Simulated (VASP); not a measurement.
Here is a VASP 6.6.1 calculation.

The input INCAR:

```
SYSTEM = Ta4Br
  ALGO = Normal
  EDIFF = 1E-6
  EDIFFG = -0.01
  ENCUT = 600
  GGA = PE
  IBRION = 2
  ISIF = 3
  ISMEAR = 0
  LASPH = .True.
  LCHARG = .False.
  LREAL = .False.
  LWAVE = .False.
  NELM = 80
  NSW = 100
  PREC = Accurate
  SIGMA = 0.1
```

File KPOINTS:

```
k-points
0
Gamma
  8 8 8
  0 0 0
```

Contents of POSCAR:

```
Ta4Br
1.0
    4.6845694204      0.0000000000      0.0000000000
    0.0000000000      4.6845694204      0.0000000000
    0.0000000000      0.0000000000      4.6845694204
Ta Br
4 1
Direct
    0.0000000000      0.5000000000      0.5000000000
    0.5000000000      0.5000000000      0.0000000000
    0.5000000000      0.0000000000      0.5000000000
    0.0000000000      0.0000000000      0.0000000000
    0.5000000000      0.5000000000      0.5000000000
```

Potentials or basis: VASP PAW PBE potentials, release 64 (Ta_pv, Br).

Launch:

```console
$ cat potpaw_PBE.64/Ta_pv/POTCAR potpaw_PBE.64/Br/POTCAR > POTCAR
$ mpirun -np 1 vasp_std > vasp.out
```

**Question.** Predict the band gap on the k mesh.

**Answer.** Zero (an odd number of electrons rules out a gap without spin polarisation).

Final structure:
```cif
data_structure
_symmetry_space_group_name_H-M 'P 1'
_symmetry_Int_Tables_number 1
_cell_length_a 4.6846
_cell_length_b 4.6846
_cell_length_c 4.6846
_cell_angle_alpha 90.000
_cell_angle_beta 90.000
_cell_angle_gamma 90.000
_cell_volume 102.80
loop_
_atom_site_label
_atom_site_type_symbol
_atom_site_fract_x
_atom_site_fract_y
_atom_site_fract_z
_atom_site_occupancy
Ta1 Ta 0.00000 0.50000 0.50000 1
Ta2 Ta 0.50000 0.50000 0.00000 1
Ta3 Ta 0.50000 0.00000 0.50000 1
Ta4 Ta 0.00000 0.00000 0.00000 1
Br1 Br 0.50000 0.50000 0.50000 1
```

Caveat: the relaxation stopped at its first step, so nothing moved; spin-orbit coupling is left out, which moves the levels of the heavy elements.

Time and hardware: the PBE cell relaxation behind this (5 atoms in its input) needed 53 s on one MPI rank of Intel Xeon 6975P-C (Granite Rapids). The host was shared with other jobs.
